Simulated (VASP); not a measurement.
# Be3Te2S (Cc) in VASP: single point with PBE

Aim: the single point of Be3Te2S with PBE.

Program: VASP 6.6.1. These are calculated values, not measurements. Logs are shortened: lines on timing, memory, paths and dates and some standing lists are left out, and cuts for length are marked.

## 1. The cell of the first run

The structure is monoclinic, space group Cc (No. 9). The conventional cell has a = 6.602 Å, b = 11.442 Å, c = 6.597 Å, α = 90.00°, β = 108.80°, γ = 90.00°. Be (site symmetry 1) has 1 S at 2.13 Å and 3 Te at 2.42 to 2.44 Å within 2.8 Å. Within 2.8 Å of Be (site symmetry 1) lie 2 S at 2.15 to 2.21 Å and 2 Te at 2.46 to 2.50 Å. Within 2.8 Å of Be (site symmetry 1) lie 1 S at 2.12 Å and 3 Te at 2.42 to 2.45 Å. Within 3.2 Å of Te (site symmetry 1) lie 4 Be at 2.42 to 2.46 Å. Within 3.2 Å of Te (site symmetry 1) lie 4 Be at 2.42 to 2.50 Å. Within 2.8 Å of S (site symmetry 1) lie 4 Be at 2.12 to 2.21 Å.

## 2. Single point, PBE

INCAR

```
PREC = Accurate ; ENCUT = 600
EDIFF = 1E-6 ; ISMEAR = 0
SIGMA = 0.15 ; LREAL = F
LASPH = T ; NELM = 120
ALGO = Normal ; ISIF = 2
LWAVE = F ; LCHARG = F
GGA = PE ; NBANDS = 36
GGA_COMPAT = F
```

KPOINTS

```
Automatic mesh
0
Gamma
  2 2 2
```

POSCAR

```
Be3Te2S
1.0
    3.3007053595     -5.7210767879      0.0197730085
    3.3007053595      5.7210767879      0.0197730085
   -2.1630530177      0.0000000000      6.2318601624
Be Te S
6 4 2
Direct
    0.3427911448      0.8832917264      0.3861496284
    0.8832917264      0.3427911448      0.8861496284
    0.0352350372      0.1717847854      0.3516199038
    0.5770609561      0.7422296221      0.8875718192
    0.1717847854      0.0352350372      0.8516199038
    0.7422296221      0.5770609561      0.3875718192
    0.7522689840      0.2453658340      0.5003008465
    0.2453658340      0.7522689840      0.0003008465
    0.4154701137      0.5869384872      0.5006716041
    0.5869384872      0.4154701137      0.0006716041
    0.9218254035      0.0757379055     -0.0013138019
    0.0757379055      0.9218254035      0.4986861981
```

Potentials or basis: VASP PAW PBE potentials, release 64 (Be, Te, S).

On the command line:

```bash
$ cat potpaw_PBE.64/Be/POTCAR potpaw_PBE.64/Te/POTCAR potpaw_PBE.64/S/POTCAR > POTCAR
$ mpirun -np 1 vasp_std > vasp.out
```

OUTCAR:

```text
PREC = Accurate
   ENCUT = 600
   EDIFF = 1E-6
   ISMEAR = 0
   LREAL = F
   LASPH = T
   NELM = 120
   ISIF = 2
   GGA = PE

 ion  position               nearest neighbor table
   1  0.343  0.883  0.386-  12 2.13   8 2.42   7 2.43   9 2.44
   2  0.883  0.343  0.886-  11 2.13   7 2.42   8 2.43  10 2.44
   3  0.035  0.172  0.352-  12 2.15  11 2.21   7 2.46   9 2.50
   4  0.577  0.742  0.888-  11 2.12  10 2.42   9 2.43   8 2.45
   5  0.172  0.035  0.852-  11 2.15  12 2.21   8 2.46  10 2.50
   6  0.742  0.577  0.388-  12 2.12   9 2.42  10 2.43   7 2.45
   7  0.752  0.245  0.500-   2 2.42   1 2.43   6 2.45   3 2.46
   8  0.245  0.752  0.000-   1 2.42   2 2.43   4 2.45   5 2.46
   9  0.415  0.587  0.501-   6 2.42   4 2.43   1 2.44   3 2.50
  10  0.587  0.415  0.001-   4 2.42   6 2.43   2 2.44   5 2.50
  11  0.922  0.076  0.999-   4 2.12   2 2.13   5 2.15   3 2.21
  12  0.076  0.922  0.499-   6 2.12   1 2.13   3 2.15   5 2.21

  LATTYP: Found a base centered monoclinic cell.
 ALAT       =     6.6015291689
 B/A-ratio  =     1.7332580502
 C/A-ratio  =     0.9992504345
 COS(beta)  =    -0.3222400668

  Lattice vectors:

 A1 = (   3.3007053595,  -5.7210767879,   0.0197730085)
 A2 = (   3.3007053595,   5.7210767879,   0.0197730085)
 A3 = (  -2.1630530177,   0.0000000000,   6.2318601624)

Analysis of symmetry for initial positions (statically):
=====================================================================
 Subroutine PRICEL returns:
 Original cell was already a primitive cell.

 Routine SETGRP: Setting up the symmetry group for a
 base centered monoclinic supercell.

 Subroutine GETGRP returns: Found  2 space group operations
 (whereof  1 operations were pure point group operations)
 out of a pool of  4 trial point group operations.

The static configuration has the point symmetry C_1 .
 The point group associated with its full space group is C_1h.

Analysis of symmetry for dynamics (positions and initial velocities):
=====================================================================
 Subroutine PRICEL returns:
 Original cell was already a primitive cell.

 Routine SETGRP: Setting up the symmetry group for a
 base centered monoclinic supercell.

 Subroutine GETGRP returns: Found  2 space group operations
 (whereof  1 operations were pure point group operations)
 out of a pool of  4 trial point group operations.

The dynamic configuration has the point symmetry C_1 .
 The point group associated with its full space group is C_1h.

 Subroutine INISYM returns: Found  2 space group operations
 (whereof  1 operations are pure point group operations),
 and found     1 'primitive' translations

----------------------------------------------------------------------------------------

                                     Primitive cell

  volume of cell :     235.8492

  direct lattice vectors                    reciprocal lattice vectors
     3.300705360 -5.721076788  0.019773009     0.151168449 -0.087396135  0.052469947
     3.300705360  5.721076788  0.019773009     0.151168449  0.087396135  0.052469947
    -2.163053018  0.000000000  6.231860162    -0.000959282  0.000000000  0.160132769

  length of vectors
     6.604980428  6.604980428  6.596580890     0.182326849  0.182326849  0.160135642

  position of ions in fractional coordinates (direct lattice)
     0.342791145  0.883291726  0.386149628
     0.883291726  0.342791145  0.886149628
     0.035235037  0.171784785  0.351619904
     0.577060956  0.742229622  0.887571819
     0.171784785  0.035235037  0.851619904
     0.742229622  0.577060956  0.387571819
     0.752268984  0.245365834  0.500300846
     0.245365834  0.752268984  0.000300846
     0.415470114  0.586938487  0.500671604
     0.586938487  0.415470114  0.000671604
     0.921825404  0.075737905  0.998686198
     0.075737905  0.921825404  0.498686198

  ion indices of the primitive-cell ions
   primitive index   ion index
                 1           1
                 2           2
                 3           3
                 4           4
                 5           5
                 6           6
                 7           7
                 8           8
                 9           9
                10          10
                11          11
                12          12

----------------------------------------------------------------------------------------

 KPOINTS: Automatic mesh

Automatic generation of k-mesh.
 Grid dimensions read from file:
 generate k-points for:    2    2    2

 Generating k-lattice:

  Cartesian coordinates                     Fractional coordinates (reciprocal lattice)
     0.075584225 -0.043698068  0.026234973     0.500000000 -0.000000000  0.000000000
     0.075584225  0.043698068  0.026234973    -0.000000000  0.500000000  0.000000000
    -0.000479641  0.000000000  0.080066384     0.000000000  0.000000000  0.500000000

  Length of vectors
     0.091163424  0.091163424  0.080067821

  Shift w.r.t. Gamma in fractional coordinates (k-lattice)
     0.000000000  0.000000000  0.000000000

 Subroutine IBZKPT returns following result:
 ===========================================

 Found      6 irreducible k-points:

 Following reciprocal coordinates:
            Coordinates               Weight
  0.000000  0.000000  0.000000      1.000000
  0.500000  0.000000  0.000000      2.000000
  0.500000  0.500000  0.000000      1.000000
  0.000000  0.000000  0.500000      1.000000
  0.500000  0.000000  0.500000      2.000000
  0.500000  0.500000  0.500000      1.000000
   k-points           NKPTS =      6   k-points in BZ     NKDIM =      6   number of bands    NBANDS=     36
   number of dos      NEDOS =    301   number of ions     NIONS =     12
   total plane-waves  NPLWV = 157464
   dimension x,y,z NGX =    54 NGY =   54 NGZ =   54
   dimension x,y,z NGXF=   108 NGYF=  108 NGZF=  108
   ions per type =               6   4   2
   NGX,Y,Z   is equivalent  to a cutoff of  13.59, 13.59, 13.61 a.u.
   NGXF,Y,Z  is equivalent  to a cutoff of  27.18, 27.18, 27.22 a.u.
 SYSTEM =  unknown system
   PREC   = accura    normal or accurate (medium, high low for compatibility)
   ISTART =      0    job   : 0-new  1-cont  2-samecut
   ICHARG =      2    charge: 1-file 2-atom 10-const
   ISPIN  =      1    spin polarized calculation?
   LNONCOLLINEAR =      F non collinear calculations
   LSORBIT =      F    spin-orbit coupling
   LASPH  =      T    aspherical Exc in radial PAW
   ENCUT  =  600.0 eV  44.10 Ry    6.64 a.u.  13.19 13.19 13.18*2*pi/ulx,y,z
   NELM   =    120;   NELMIN=  2; NELMDL= -5     # of ELM steps
   EDIFF  = 0.1E-05   stopping-criterion for ELM
   LREAL  =      F    real-space projection
   EDIFFG = 0.1E-04   stopping-criterion for IOM
   NSW    =      0    number of steps for IOM
   IBRION =     -1    ionic relax: 0-MD 1-quasi-New 2-CG
   NFREE  =      0    steps in history (QN), initial steepest desc. (CG)
   ISIF   =      2    stress and relaxation
   ISYM   =      2    0-nonsym 1-usesym 2-fastsym
   POTIM  = 0.5000    time-step for ionic-motion
   TEBEG  =    0.0;   TEEND  =   0.0 temperature during run
   PSTRESS=    0.0 pullay stress
   NELECT =      48.0000    total number of electrons
   NUPDOWN=      -1.0000    fix difference up-down
   EMIN   =  10.00;   EMAX   =-10.00  energy-range for DOS
   EFERMI =   0.00;   METHOD = LEGACY
   ISMEAR =     0;   SIGMA  =   0.15  broadening in eV -4-tet -1-fermi 0-gaus
   EFERMI_NEDOS =   21; number of points for ismear=-14 and -15
   IALGO  =     38    algorithm
   IMIX   =      4    mixing-type and parameters
     AMIX     =   0.40;   BMIX     =  1.00
     AMIX_MAG =   1.60;   BMIX_MAG =  1.00
  volume/ion in A,a.u.               =      19.65       132.63
  Fermi-wavevector in a.u.,A,eV,Ry     =   0.962965  1.819740 12.616702  0.927301
  Thomas-Fermi vector in A             =   2.092469
   LORBIT       =      0    0 simple, 1 ext, 2 COOP (PROOUT), +10 PAW based schemes
   GGA     = PE    functional components
   LHFCALC =     F    Hartree Fock is set to
   AEXX    =    0.0000 exact exchange contribution
   IVDW    =     0    specifies the selected vdW correction
   LEPSILON=     F    determine dielectric tensor
   LRPA    =     F    only Hartree local field effects (RPA)
 non-spin polarized calculation
 Gauss-broadening in eV      SIGMA  =   0.15
  energy-cutoff  :      600.00
  volume of cell :      235.85
 maximum number of plane-waves:      7884
 NGX is ok and might be reduce to    54

 number of electron      48.0000001 magnetization

 Free energy of the ion-electron system (eV)
  ---------------------------------------------------
  ext. energy  EPLUGINS =         0.00000000
  ---------------------------------------------------
  free energy    TOTEN  =       -49.68636826 eV

  energy without entropy =      -49.68636826  energy(sigma->0) =      -49.68636826

 E-fermi :   5.7453     XC(G=0):  -9.2430

 val. band max:        5.0222445725   @ k =   0.0000   0.0000   0.0000
 cond. band min:       6.9997421265   @ k =   0.5000   0.5000   0.0000
 fundamental gap:      1.9774975540
 Fermi energy:         5.7452868866

 k-point     1 :       0.0000    0.0000    0.0000
  band No.  band energies     occupation
      1      -8.5035      2.00000
      2      -7.9376      2.00000
      3      -6.4583      2.00000
      4      -5.5452      2.00000
      5      -5.2066      2.00000
      6      -5.1810      2.00000
[... 28 lines left out ...]
     35      10.0575      0.00000
     36      10.3369      0.00000
[... 164 lines left out ...]
      6      -5.5816      2.00000
[... 28 lines left out ...]
     35      10.5728      0.00000
     36      10.5728      0.00000

------------------------ aborting loop because EDIFF is reached ----------------------------------------

  FORCE on cell =-STRESS in cart. coord.  units (eV):
  Direction    XX          YY          ZZ          XY          YZ          ZX
  --------------------------------------------------------------------------------------
  -------------------------------------------------------------------------------------
  Total        0.4965559      0.5271129      0.1814757      0.0000000      0.0000000     -0.0145363
  in kB        3.3732178      3.5807988      1.2328061      0.0000000      0.0000000     -0.0987482
  external PRESSURE =       2.7289409 kB  Pullay stress =       0.0000000 kB

 VOLUME and BASIS-vectors are now :
 -----------------------------------------------------------------------------
  energy-cutoff  :      600.00
  volume of cell :      235.85
      direct lattice vectors                 reciprocal lattice vectors
     3.300705360 -5.721076788  0.019773009     0.151168449 -0.087396135  0.052469947
     3.300705360  5.721076788  0.019773009     0.151168449  0.087396135  0.052469947
    -2.163053018  0.000000000  6.231860162    -0.000959282  0.000000000  0.160132769

 POSITION                                       TOTAL-FORCE (eV/Angst)
 -----------------------------------------------------------------------------------
      3.21168      3.09225      2.43067         0.014228     -0.011323      0.010249
      2.13015     -3.09225      5.54660         0.014228      0.011323      0.010249
     -0.07726      0.78121      2.19534         0.027944      0.015121      0.004685
      2.43472      0.94494      5.55731        -0.010928      0.010026      0.005349
     -1.15879     -0.78121      5.31127         0.027944     -0.015121      0.004685
      3.51625     -0.94494      2.44138        -0.010928     -0.010026      0.005349
      2.21072     -2.90003      3.13753         0.021872     -0.030522     -0.024909
      3.29225      2.90003      0.02160         0.021872      0.030522     -0.024909
      2.22568      0.98098      3.13994        -0.081071      0.019876     -0.042403
      3.30720     -0.98098      0.02401        -0.081071     -0.019876     -0.042403
      1.13245     -4.84053      6.24340         0.027955      0.003096      0.047030
      2.21398      4.84053      3.12747         0.027955     -0.003096      0.047030
 -----------------------------------------------------------------------------------
    total drift:                               -0.000466     -0.000000     -0.000021

  FREE ENERGIE OF THE ION-ELECTRON SYSTEM (eV)
  ---------------------------------------------------
  free  energy   TOTEN  =       -49.6863682557 eV

  energy  without entropy=      -49.6863682557  energy(sigma->0) =      -49.68636826
```

Wall time 2.6 min (1 thread of Intel Xeon 8481C, shared host); peak memory 0.41 GiB.

Results:

```
Free energy            : -49.6864 eV
Pressure               : 0.3 GPa
Largest force          : 0.094 eV/Å
Band gap on the k mesh : 1.98 eV (least direct gap 2.17 eV)
```

Forces on the atoms (eV/Å):
```
Be   0.014 -0.011  0.010
Be   0.014  0.011  0.010
Be   0.028  0.015  0.005
Be  -0.011  0.010  0.005
Be   0.028 -0.015  0.005
Be  -0.011 -0.010  0.005
Te   0.022 -0.031 -0.025
Te   0.022  0.031 -0.025
Te  -0.081  0.020 -0.042
Te  -0.081 -0.020 -0.042
S    0.028  0.003  0.047
S    0.028 -0.003  0.047
```

Stress tensor (GPa, compression positive):
```
 0.34  0.00 -0.01
 0.00  0.36  0.00
-0.01  0.00  0.12
```

Levels at points of the mesh, in eV from the valence-band top:
```csv
k point,band 22,band 23,band 24,band 25,band 26,band 27
"(0.00, 0.00, 0.00)",-0.24,-0.12,0.00,2.96,3.27,3.47
"(0.50, 0.00, 0.00)",-1.47,-1.36,-0.27,3.17,3.21,3.74
"(0.50, 0.50, 0.00)",-1.06,-0.48,-0.19,1.98,3.00,3.27
"(0.00, 0.00, 0.50)",-0.80,-0.67,-0.67,3.43,3.43,3.81
"(0.50, 0.00, 0.50)",-1.31,-0.92,-0.78,2.06,3.08,3.24
"(0.50, 0.50, 0.50)",-1.70,-1.12,-1.12,3.16,3.16,3.49
```

Caveat: the k points lie up to 0.57 Å⁻¹ apart; spin-orbit coupling is left out, which moves the levels of the heavy elements. A k mesh can miss the band edges.
